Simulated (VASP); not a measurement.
# Ge in VASP: notebook, part 3 of 3

VASP 6.6.1.

### Step 6. Single point, PBE

Contents of INCAR:

```
SYSTEM = Ge
PREC = Accurate
ENCUT = 520
EDIFF = 1E-6
ISMEAR = 0
SIGMA = 0.1
LREAL = .False.
LASPH = .True.
NELM = 80
ALGO = Normal
ISIF = 2
LWAVE = .False.
LCHARG = .False.
GGA = PE
NBANDS = 36
```

Contents of KPOINTS:

```
regular mesh
0
Gamma
  15 15 8
  0 0 0
```

Contents of POSCAR:

```
Ge
1.0
    3.9197936146      0.0000000000      0.0000000000
   -1.9598968073      3.3946408478      0.0000000000
    0.0000000000      0.0000000000      6.2046979988
Ge
4
Direct
    0.0000000000      0.0000000000      0.5000000000
    0.0000000000      0.0000000000      0.0000000000
    0.3333333333      0.6666666667      0.7500000000
    0.6666666667      0.3333333333      0.2500000000
```

Potentials or basis: VASP PAW PBE potentials, release 64 (Ge_d).

Launch:

```console
cat potpaw_PBE.64/Ge_d/POTCAR > POTCAR
mpirun -np 1 vasp_std > vasp.out
```

OUTCAR:

```text
SYSTEM = Ge
   PREC = Accurate
   ENCUT = 520
   EDIFF = 1E-6
   ISMEAR = 0
   LREAL = .False.
   LASPH = .True.
   NELM = 80
   ISIF = 2
   GGA = PE

 ion  position               nearest neighbor table
   1  0.000  0.000  0.500-   3 2.74   4 2.74   3 2.74   4 2.74   4 2.74   3 2.74
   2  0.000  0.000  0.000-   3 2.74   4 2.74   3 2.74   4 2.74   4 2.74   3 2.74
   3  0.333  0.667  0.750-   1 2.74   2 2.74   1 2.74   2 2.74   1 2.74   2 2.74
   4  0.667  0.333  0.250-   1 2.74   2 2.74   1 2.74   2 2.74   1 2.74   2 2.74

  LATTYP: Found a hexagonal cell.
 ALAT       =     3.9197936146
 C/A-ratio  =     1.5829144615

  Lattice vectors:

 A1 = (   3.9197936146,   0.0000000000,   0.0000000000)
 A2 = (  -1.9598968073,   3.3946408478,   0.0000000000)
 A3 = (   0.0000000000,   0.0000000000,   6.2046979988)

Analysis of symmetry for initial positions (statically):
=====================================================================
 Subroutine PRICEL returns:
 Original cell was already a primitive cell.

 Routine SETGRP: Setting up the symmetry group for a
 hexagonal supercell.

 Subroutine GETGRP returns: Found 24 space group operations
[... 172 lines left out ...]
 E-fermi :   5.7109     XC(G=0): -10.6907

 val. band max:        5.7080401683   @ k =   0.2667   0.2667   0.2500
 cond. band min:       5.7140697330   @ k =   0.4000   0.1333   0.5000
 fundamental gap:      0.0060295647
 Fermi energy:         5.7108721578

 k-point     1 :       0.0000    0.0000    0.0000
  band No.  band energies     occupation
      1     -19.0076      2.00000
      2     -19.0076      2.00000
      3     -18.9976      2.00000
      4     -18.9976      2.00000
      5     -18.9765      2.00000
      6     -18.8889      2.00000
[... 925 lines left out ...]
     35      13.2165      0.00000
     36      13.6237      0.00000

 [... further k-points ...]

------------------------ aborting loop because EDIFF is reached ----------------------------------------

  FORCE on cell =-STRESS in cart. coord.  units (eV):
  Direction    XX          YY          ZZ          XY          YZ          ZX
  --------------------------------------------------------------------------------------
  -------------------------------------------------------------------------------------
  Total        0.0048143      0.0048143      0.0110340      0.0000000      0.0000000     -0.0000000
  in kB        0.0934256      0.0934256      0.2141252      0.0000000      0.0000000     -0.0000000
  external PRESSURE =       0.1336588 kB  Pullay stress =       0.0000000 kB

 VOLUME and BASIS-vectors are now :
 -----------------------------------------------------------------------------
  energy-cutoff  :      520.00
  volume of cell :       82.56
      direct lattice vectors                 reciprocal lattice vectors
     3.919793615  0.000000000  0.000000000     0.255115472  0.147290987  0.000000000
    -1.959896807  3.394640848  0.000000000     0.000000000  0.294581973  0.000000000
     0.000000000  0.000000000  6.204697999     0.000000000  0.000000000  0.161168199

 POSITION                                       TOTAL-FORCE (eV/Angst)
 -----------------------------------------------------------------------------------
      0.00000      0.00000      3.10235         0.000000     -0.000000      0.000000
      0.00000      0.00000      0.00000         0.000000     -0.000000      0.000000
     -0.00000      2.26309      4.65352         0.000000     -0.000000     -0.000000
      1.95990      1.13155      1.55117        -0.000000      0.000000      0.000000
 -----------------------------------------------------------------------------------
    total drift:                                0.000000     -0.000000      0.000000

  FREE ENERGIE OF THE ION-ELECTRON SYSTEM (eV)
  ---------------------------------------------------
  free  energy   TOTEN  =       -17.0147799932 eV

  energy  without entropy=      -17.0057686631  energy(sigma->0) =      -17.01027433
```

OSZICAR:

```text
N       E                     dE             d eps       ncg     rms          rms(c)
DAV:   1     0.473510136164E+03    0.47351E+03   -0.27722E+04 11324   0.438E+03
DAV:   2     0.638865711322E+02   -0.40962E+03   -0.40007E+03  9728   0.790E+02
DAV:   3    -0.128397697675E+02   -0.76726E+02   -0.75620E+02 10588   0.201E+02
DAV:   4    -0.169607471549E+02   -0.41210E+01   -0.40956E+01 11368   0.531E+01
DAV:   5    -0.170456112411E+02   -0.84864E-01   -0.84811E-01 10852   0.855E+00    0.273E+00
DAV:   6    -0.170226126726E+02    0.22999E-01   -0.40638E-02 14720   0.392E+00    0.156E+00
DAV:   7    -0.170151929777E+02    0.74197E-02   -0.51468E-02 12324   0.308E+00    0.180E-01
DAV:   8    -0.170145041247E+02    0.68885E-03   -0.74723E-03 11032   0.242E+00    0.637E-02
DAV:   9    -0.170148092467E+02   -0.30512E-03   -0.23635E-03 11132   0.149E+00    0.275E-02
DAV:  10    -0.170148300054E+02   -0.20759E-04   -0.71970E-04 10820   0.490E-01    0.270E-02
DAV:  11    -0.170147696325E+02    0.60373E-04   -0.21587E-04 13348   0.589E-01    0.155E-02
DAV:  12    -0.170147873020E+02   -0.17669E-04   -0.14411E-04 11716   0.154E-01    0.101E-02
DAV:  13    -0.170147820681E+02    0.52339E-05   -0.52581E-06 10888   0.103E-01    0.676E-03
DAV:  14    -0.170147792793E+02    0.27887E-05   -0.22914E-05 12284   0.158E-01    0.211E-03
DAV:  15    -0.170147802745E+02   -0.99519E-06   -0.12311E-05 10620   0.577E-02    0.188E-03
DAV:  16    -0.170147799932E+02    0.28138E-06   -0.76554E-07  5284   0.120E-02
   1 F= -.17014780E+02 E0= -.17010274E+02  d E =-.901133E-02
```

stdout:

```text
POSCAR found type information on POSCAR Ge
 POSCAR found :  1 types and       4 ions
 scaLAPACK will be used
 LDA part: xc-table for (Slater+PW92), standard interpolation
 POSCAR, INCAR and KPOINTS ok, starting setup
 FFT: planning ... GRIDC
 FFT: planning ... GRID_SOFT
 FFT: planning ... GRID
 WAVECAR not read
 entering main loop
```

It took 6.5 min on 1 thread of Intel Xeon Platinum 8124M at 3.00GHz (Skylake/Cascade Lake), shared host; peak memory 0.39 GiB.

Results:

* Free energy: -17.0148 eV
* Pressure: 0.0 GPa
* Band gap on the k mesh: zero (bands 28 and 29 overlap by 4.14 eV)

Levels at points of the mesh, in eV from the Fermi level:
```csv
k point,band 24,band 25,band 26,band 27,band 28,band 29,band 30,band 31,band 32,band 33
"(0.00, 0.00, 0.00)",-1.66,-0.66,-0.66,0.98,0.98,1.07,1.61,2.57,2.57,3.81
"(0.00, 0.00, 0.50)",-4.60,0.05,0.05,0.05,0.05,0.70,0.70,3.24,3.24,3.24
```

### Step 7. The runs side by side

| task | cell | k mesh | cutoff (eV) | gap on the mesh (eV) | pressure (GPa) | relaxed volume (Å³/atom) |
| --- | --- | --- | --- | --- | --- | --- |
| single point | a = 2.988, b = 2.988, c = 5.007 Å, angles 90.0, 90.0, 120.0°, 2 atoms, atomic positions A | 21 × 21 × 12 | 520 | none | 0.0 | - |
| relaxation of cell and atoms | relaxed from a = 2.997, b = 2.997, c = 4.912 Å, angles 90.0, 90.0, 120.0°, 2 atoms, atomic positions A | 21 × 21 × 12 | 600 | none | -0.1 | 19.41 |
| single point | a = 3.855, b = 3.855, c = 6.301 Å, angles 90.0, 90.0, 120.0°, 4 atoms, atomic positions B | 6 × 6 × 2 | 520 | none | 0.0 | - |
| relaxation of cell and atoms | relaxed from a = 3.471, b = 3.471, c = 9.542 Å, angles 90.0, 90.0, 120.0°, 4 atoms, atomic positions C | 6 × 6 × 2 | 600 | none | -0.2 | 20.44 |
| single point | a = 3.920, b = 3.920, c = 6.205 Å, angles 90.0, 90.0, 120.0°, 4 atoms, atomic positions D | 15 × 15 × 8 | 520 | none | 0.0 | - |

Alike in all rows: level PBE; potentials or basis VASP PAW PBE potentials, release 64 (Ge_d); no spin polarisation; smearing gaussian 0.1 eV.

Caveats: some runs use coarse meshes; the volume moved by over 15 % at a fixed basis, so the end points are rough (at least some runs).

Absolute energies hang on the potentials; compare differences alone.

The gap in the log of VASP goes by the Fermi energy; the results here count the filled bands.